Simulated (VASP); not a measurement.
# Si in VASP: notebook

Si is run at these levels: HSE06, PBEsol; tasks: single point.

All numbers are computed with VASP 6.6.1; they aren't measurements. Logs are shortened: lines on timing, memory, paths and dates and some standing lists are left out, and cuts for length are marked.

## (1) The cell of the first run

The typed cell holds 4 atoms: a = 3.842 Å, b = 3.842 Å, c = 5.429 Å, α = 90.00°, β = 90.00°, γ = 90.00°.

## (2) Single point, HSE06

File POSCAR:

```
Si
1.0
    2.7163950000      2.7163950000      0.0000000000
   -2.7163950000      2.7163950000      0.0000000000
    0.0000000000      0.0000000000      5.4290760000
Si
4
Direct
    0.0000000000      0.0000000000      0.0000000000
    0.5000000000      0.0000000000      0.2500000000
    0.0000000000      0.5000000000      0.7500000000
    0.5000000000      0.5000000000      0.5000000000
```

File INCAR.step1:

```
SYSTEM = Si
ALGO = Normal
EDIFF = 1E-5
ENCUT = 400
GGA = PE
GGA_COMPAT = .FALSE.
ISIF = 2
ISMEAR = -1
LASPH = .TRUE.
LCHARG = .FALSE.
LREAL = .FALSE.
LWAVE = .TRUE.
NBANDS = 16
NELM = 120
PREC = Accurate
SIGMA = 0.05
```

File INCAR.step2:

```
SYSTEM = Si
ALGO = Normal
EDIFF = 1E-6
ENCUT = 400
GGA = PE
GGA_COMPAT = .FALSE.
HFSCREEN = 0.2079
ISIF = 2
ISMEAR = -1
ISTART = 1
LASPH = .TRUE.
LCHARG = .FALSE.
LHFCALC = .TRUE.
LREAL = .FALSE.
LWAVE = .FALSE.
NBANDS = 16
NELM = 120
PREC = Accurate
PRECFOCK = Normal
SIGMA = 0.05
```

File KPOINTS:

```
k-points
0
G
  4 4 2
  0 0 0
```

Potentials or basis: VASP PAW PBE potentials, release 64 (Si).

Started as:

```
$ cat potpaw_PBE.64/Si/POTCAR > POTCAR
$ cp INCAR.step1 INCAR
$ mpirun -np 1 vasp_std > vasp.out
$ cp INCAR.step2 INCAR
$ mpirun -np 1 vasp_std > vasp.out
```

OUTCAR:

```text
SYSTEM = Si
   EDIFF = 1E-6
   ENCUT = 400
   GGA = PE
   HFSCREEN = 0.2079
   ISIF = 2
   ISMEAR = -1
   ISTART = 1
   LASPH = .TRUE.
   LHFCALC = .TRUE.
   LREAL = .FALSE.
   NELM = 120
   PREC = Accurate
   PRECFOCK = Normal

 ion  position               nearest neighbor table
   1  0.000  0.000  0.000-   2 2.35   3 2.35   3 2.35   2 2.35
   2  0.500  0.000  0.250-   1 2.35   4 2.35   4 2.35   1 2.35
   3  0.000  0.500  0.750-   1 2.35   4 2.35   1 2.35   4 2.35
   4  0.500  0.500  0.500-   2 2.35   3 2.35   2 2.35   3 2.35

  LATTYP: Found a simple tetragonal cell.
 ALAT       =     3.8415626498
 C/A-ratio  =     1.4132467683

  Lattice vectors:

 A1 = (   2.7163950000,   2.7163950000,   0.0000000000)
 A2 = (  -2.7163950000,   2.7163950000,   0.0000000000)
 A3 = (   0.0000000000,   0.0000000000,   5.4290760000)

Analysis of symmetry for initial positions (statically):
=====================================================================
 Subroutine PRICEL returns following result:

  LATTYP: Found a body centered tetragonal cell.
 ALAT       =     3.8415626498
 C/A-ratio  =     1.4132467683

  Lattice vectors:

 A1 = (   0.0000000000,  -2.7163950000,  -2.7145380000)
 A2 = (   0.0000000000,   2.7163950000,  -2.7145380000)
 A3 = (   2.7163950000,   0.0000000000,   2.7145380000)

   2 primitive cells build up your supercell.

 Routine SETGRP: Setting up the symmetry group for a
 simple tetragonal supercell.

 Subroutine GETGRP returns: Found 16 space group operations
 (whereof  8 operations were pure point group operations)
 out of a pool of 16 trial point group operations.

The static configuration has the point symmetry D_2d.
 The point group associated with its full space group is D_4h.

Analysis of symmetry for dynamics (positions and initial velocities):
=====================================================================
 Subroutine PRICEL returns following result:

  LATTYP: Found a body centered tetragonal cell.
 ALAT       =     3.8415626498
 C/A-ratio  =     1.4132467683

  Lattice vectors:

 A1 = (   0.0000000000,  -2.7163950000,  -2.7145380000)
 A2 = (   0.0000000000,   2.7163950000,  -2.7145380000)
 A3 = (   2.7163950000,   0.0000000000,   2.7145380000)

   2 primitive cells build up your supercell.

 Routine SETGRP: Setting up the symmetry group for a
 simple tetragonal supercell.

 Subroutine GETGRP returns: Found 16 space group operations
 (whereof  8 operations were pure point group operations)
 out of a pool of 16 trial point group operations.

The dynamic configuration has the point symmetry D_2d.
 The point group associated with its full space group is D_4h.

 Subroutine INISYM returns: Found 16 space group operations
 (whereof  8 operations are pure point group operations),
 and found     2 'primitive' translations

----------------------------------------------------------------------------------------

                                     Primitive cell

  volume of cell :      40.0601

  direct lattice vectors                    reciprocal lattice vectors
     0.000000000 -2.716395000 -2.714538000     0.184067487 -0.184067487 -0.184193406
     0.000000000  2.716395000 -2.714538000     0.184067487  0.184067487 -0.184193406
     2.716395000  0.000000000  2.714538000     0.368134973  0.000000000  0.000000000

  length of vectors
     3.840249777  3.840249777  3.840249777     0.318886955  0.318886955  0.368134973

  position of ions in fractional coordinates (direct lattice)
     0.000000000  0.000000000  0.000000000
     0.750000000  0.250000000  0.500000000

  ion indices of the primitive-cell ions
   primitive index   ion index
                 1           1
                 2           2

----------------------------------------------------------------------------------------

 KPOINTS: k-points

Automatic generation of k-mesh.
 Grid dimensions read from file:
 generate k-points for:    4    4    2

 Generating k-lattice:

  Cartesian coordinates                     Fractional coordinates (reciprocal lattice)
     0.046016872  0.046016872  0.000000000     0.250000000  0.000000000  0.000000000
    -0.046016872  0.046016872  0.000000000     0.000000000  0.250000000  0.000000000
     0.000000000  0.000000000  0.092096703     0.000000000  0.000000000  0.500000000

  Length of vectors
     0.065077684  0.065077684  0.092096703

  Shift w.r.t. Gamma in fractional coordinates (k-lattice)
     0.000000000  0.000000000  0.000000000

 Subroutine IBZKPT returns following result:
 ===========================================

 Found     12 irreducible k-points:

 Following reciprocal coordinates:
            Coordinates               Weight
  0.000000  0.000000  0.000000      1.000000
  0.250000  0.000000  0.000000      4.000000
  0.500000  0.000000  0.000000      2.000000
  0.250000  0.250000  0.000000      4.000000
  0.500000  0.250000  0.000000      4.000000
  0.500000  0.500000  0.000000      1.000000
  0.000000  0.000000  0.500000      1.000000
  0.250000  0.000000  0.500000      4.000000
  0.500000  0.000000  0.500000      2.000000
  0.250000  0.250000  0.500000      4.000000
  0.500000  0.250000  0.500000      4.000000
  0.500000  0.500000  0.500000      1.000000
   k-points           NKPTS =     12   k-points in BZ     NKDIM =     32   number of bands    NBANDS=     16
   number of dos      NEDOS =    301   number of ions     NIONS =      4
   total plane-waves  NPLWV =  28224
   dimension x,y,z NGX =    28 NGY =   28 NGZ =   36
   dimension x,y,z NGXF=    56 NGYF=   56 NGZF=   72
   ions per type =               4
   NGX,Y,Z   is equivalent  to a cutoff of  12.12, 12.12, 11.02 a.u.
   NGXF,Y,Z  is equivalent  to a cutoff of  24.23, 24.23, 22.05 a.u.
 SYSTEM =  Si
   PREC   = accura    normal or accurate (medium, high low for compatibility)
   ISTART =      1    job   : 0-new  1-cont  2-samecut
   ICHARG =      0    charge: 1-file 2-atom 10-const
   ISPIN  =      1    spin polarized calculation?
   LNONCOLLINEAR =      F non collinear calculations
   LSORBIT =      F    spin-orbit coupling
   LASPH  =      T    aspherical Exc in radial PAW
   ENCUT  =  400.0 eV  29.40 Ry    5.42 a.u.   6.26  6.26  8.85*2*pi/ulx,y,z
   NELM   =    120;   NELMIN=  2; NELMDL=  0     # of ELM steps
   EDIFF  = 0.1E-05   stopping-criterion for ELM
   LREAL  =      F    real-space projection
   EDIFFG = 0.1E-04   stopping-criterion for IOM
   NSW    =      0    number of steps for IOM
   IBRION =     -1    ionic relax: 0-MD 1-quasi-New 2-CG
   NFREE  =      0    steps in history (QN), initial steepest desc. (CG)
   ISIF   =      2    stress and relaxation
   ISYM   =      3    0-nonsym 1-usesym 2-fastsym
   POTIM  = 0.5000    time-step for ionic-motion
   TEBEG  =    0.0;   TEEND  =   0.0 temperature during run
   PSTRESS=    0.0 pullay stress
   NELECT =      16.0000    total number of electrons
   NUPDOWN=      -1.0000    fix difference up-down
   EMIN   =  10.00;   EMAX   =-10.00  energy-range for DOS
   EFERMI =   0.00;   METHOD = LEGACY
   ISMEAR =    -1;   SIGMA  =   0.05  broadening in eV -4-tet -1-fermi 0-gaus
   EFERMI_NEDOS =   21; number of points for ismear=-14 and -15
   IALGO  =     38    algorithm
   IMIX   =      1    mixing-type and parameters
     AMIX     =   0.40;   BMIX     =  1.00
     AMIX_MAG =   1.60;   BMIX_MAG =  1.00
  volume/ion in A,a.u.               =      20.03       135.17
  Fermi-wavevector in a.u.,A,eV,Ry     =   0.956902  1.808283 12.458336  0.915662
  Thomas-Fermi vector in A             =   2.085872
   LORBIT       =      0    0 simple, 1 ext, 2 COOP (PROOUT), +10 PAW based schemes
   GGA     = PE    functional components
   LHFCALC =     T    Hartree Fock is set to
   PRECFOCK=normal    Normal, Fast or Accurate (Low or Medium for compatibility)
   ENCUT4O =  -1.0   cutoff for four orbital integrals eV
   NKREDX  =     1    reduce k-point grid by
   NKREDY  =     1    reduce k-point grid by
   NKREDZ  =     1    reduce k-point grid by
   AEXX    =    0.2500 exact exchange contribution
   HFSCREEN=    0.2079 screening length (either q_TF or 0.3 A-1)
   HFSCREENC=   0.2079 screening length for correlation (either q_TF or 0.3 A-1)
   ENCUTFOCK=  -1.0 apply spherical cutoff to Coloumb kernel
   IVDW    =     0    specifies the selected vdW correction
   LEPSILON=     F    determine dielectric tensor
   LRPA    =     F    only Hartree local field effects (RPA)
 non-spin polarized calculation
  energy-cutoff  :      400.00
  volume of cell :       80.12
 maximum number of plane-waves:      1480
 NGX is ok and might be reduce to    28
  NGX = 20; NGY = 20; NGZ = 28

 number of electron      15.9999997 magnetization

 Free energy of the ion-electron system (eV)
  ---------------------------------------------------
  ext. energy  EPLUGINS =         0.00000000
  ---------------------------------------------------
  free energy    TOTEN  =       -24.97712053 eV

  energy without entropy =      -24.97711970  energy(sigma->0) =      -24.97712011

 E-fermi :   6.1061     XC(G=0):  -7.8418

 val. band max:        5.4961131530   @ k =   0.0000   0.0000   0.0000
 cond. band min:       6.7716362360   @ k =   0.5000   0.5000   0.0000
 fundamental gap:      1.2755230830
 Fermi energy:         6.1061423570

 k-point     1 :       0.0000    0.0000    0.0000
  band No.  band energies     occupation
      1      -7.8044      2.00000
      2      -3.1803      2.00000
      3      -3.1803      2.00000
      4       2.3231      2.00000
      5       2.3231      2.00000
      6       5.4554      2.00000
[... 8 lines left out ...]
     15      14.2498      0.00000
     16      14.2740      0.00000

 k-point     2 :       0.2500    0.0000    0.0000
  band No.  band energies     occupation
      1      -7.2057      2.00000
      2      -3.6482      2.00000
      3      -2.5180      2.00000
      4       0.7890      2.00000
      5       2.5764      2.00000
      6       2.8000      2.00000
[... 8 lines left out ...]
     15      12.7436      0.00000
     16      14.1067      0.00000
[... 159 lines left out ...]
      5       1.7356      2.00000
      6       1.7356      2.00000
[... 8 lines left out ...]
     15      13.6284      0.00000
     16      13.6284      0.00000

 k-point    12 :       0.5000    0.5000    0.5000
  band No.  band energies     occupation
      1      -3.0022      2.00000
      2      -3.0022      2.00000
      3      -3.0022      2.00000
      4      -3.0022      2.00000
      5       1.2861      2.00000
      6       1.2861      2.00000
[... 8 lines left out ...]
     15      11.4638      0.00000
     16      11.4638      0.00000

------------------------ aborting loop because EDIFF is reached ----------------------------------------

  FORCE on cell =-STRESS in cart. coord.  units (eV):
  Direction    XX          YY          ZZ          XY          YZ          ZX
  --------------------------------------------------------------------------------------
  -------------------------------------------------------------------------------------
  Total        0.4290342      0.4290342     -0.3421873      0.0000000      0.0000000      0.0000000
  in kB        8.5794757      8.5794757     -6.8427826      0.0000000      0.0000000      0.0000000
  external PRESSURE =       3.4387229 kB  Pullay stress =       0.0000000 kB

 VOLUME and BASIS-vectors are now :
 -----------------------------------------------------------------------------
  energy-cutoff  :      400.00
  volume of cell :       80.12
      direct lattice vectors                 reciprocal lattice vectors
     2.716395000  2.716395000  0.000000000     0.184067487  0.184067487  0.000000000
    -2.716395000  2.716395000  0.000000000    -0.184067487  0.184067487  0.000000000
     0.000000000  0.000000000  5.429076000     0.000000000  0.000000000  0.184193406

 POSITION                                       TOTAL-FORCE (eV/Angst)
 -----------------------------------------------------------------------------------
      0.00000      0.00000      0.00000        -0.000000     -0.000000      0.000000
      1.35820      1.35820      1.35727         0.000000      0.000000     -0.000000
     -1.35820      1.35820      4.07181         0.000000      0.000000     -0.000000
      0.00000      2.71639      2.71454        -0.000000     -0.000000      0.000000
 -----------------------------------------------------------------------------------
    total drift:                                0.000003     -0.000001     -0.000017

  FREE ENERGIE OF THE ION-ELECTRON SYSTEM (eV)
  ---------------------------------------------------
  free  energy   TOTEN  =       -24.9771205277 eV

  energy  without entropy=      -24.9771196983  energy(sigma->0) =      -24.97712011
```

It took 6.4 min on 1 thread of Intel Xeon 8481C, shared host; peak memory 0.26 GiB.

Results:

```
Free energy            : -24.9771 eV
Pressure               : 0.3 GPa
Band gap on the k mesh : 1.28 eV
```

Caveat: the k points lie up to 0.58 Å⁻¹ apart; the PAW data sets were made with another functional, which shifts forces and pressure a little. A k mesh can miss the band edges.

## (3) Single point, PBEsol

File INCAR:

```
SYSTEM = Si
  PREC = Accurate
  ENCUT = 400
  EDIFF = 1E-6
  ISMEAR = -1
  SIGMA = 0.05
  LREAL = .FALSE.
  LASPH = .TRUE.
  NELM = 120
  ALGO = Normal
  ISIF = 2
  LWAVE = .FALSE.
  LCHARG = .TRUE.
  GGA = PS
  LELF = .TRUE.
  LVHAR = .TRUE.
  NBANDS = 16
  GGA_COMPAT = .FALSE.
```

File KPOINTS:

```
Automatic mesh
0
G
  6 6 4
  0 0 0
```

POSCAR, as its differences from that of step 2:

```diff
@@ -4,3 +4,3 @@
    -2.7163950000      2.7163950000      0.0000000000
-    0.0000000000      0.0000000000      5.4290760000
+    0.0000000000      0.0000000000      5.4327900000
 Si
```

Potentials or basis: VASP PAW PBE potentials, release 64 (Si).

Started as:

```
$ cat potpaw_PBE.64/Si/POTCAR > POTCAR
$ mpirun -np 1 vasp_std > vasp.out
```

Run time: 14 s. Hardware: 1 thread of Intel Xeon 8481C, shared host; peak memory 0.17 GiB.

The run converged. Its results:

```yaml
Free_energy: -22.9690 eV
Pressure: 0.2 GPa
Band_gap_on_the_k_mesh: 0.50 eV
```

Levels at points of the mesh, in eV from the valence-band top:
| k point | band 6 | band 7 | band 8 | band 9 | band 10 | band 11 |
| --- | --- | --- | --- | --- | --- | --- |
| (0.00, 0.00, 0.00) | 0.00 | 0.00 | 0.00 | 0.59 | 0.59 | 2.52 |
| (0.50, 0.00, 0.00) | -3.80 | -1.34 | -1.34 | 2.36 | 2.36 | 4.74 |
| (0.50, 0.50, 0.00) | -2.87 | -2.87 | -2.87 | 0.59 | 0.59 | 0.59 |
| (0.00, 0.00, 0.50) | -1.91 | -1.91 | -1.91 | 1.03 | 1.03 | 3.02 |
| (0.50, 0.00, 0.50) | -1.20 | -1.20 | -1.20 | 1.46 | 1.46 | 3.27 |
| (0.50, 0.50, 0.50) | -3.90 | -3.90 | -3.90 | 4.17 | 4.17 | 4.17 |

Caveat: the PAW data sets were made with another functional, which shifts forces and pressure a little.
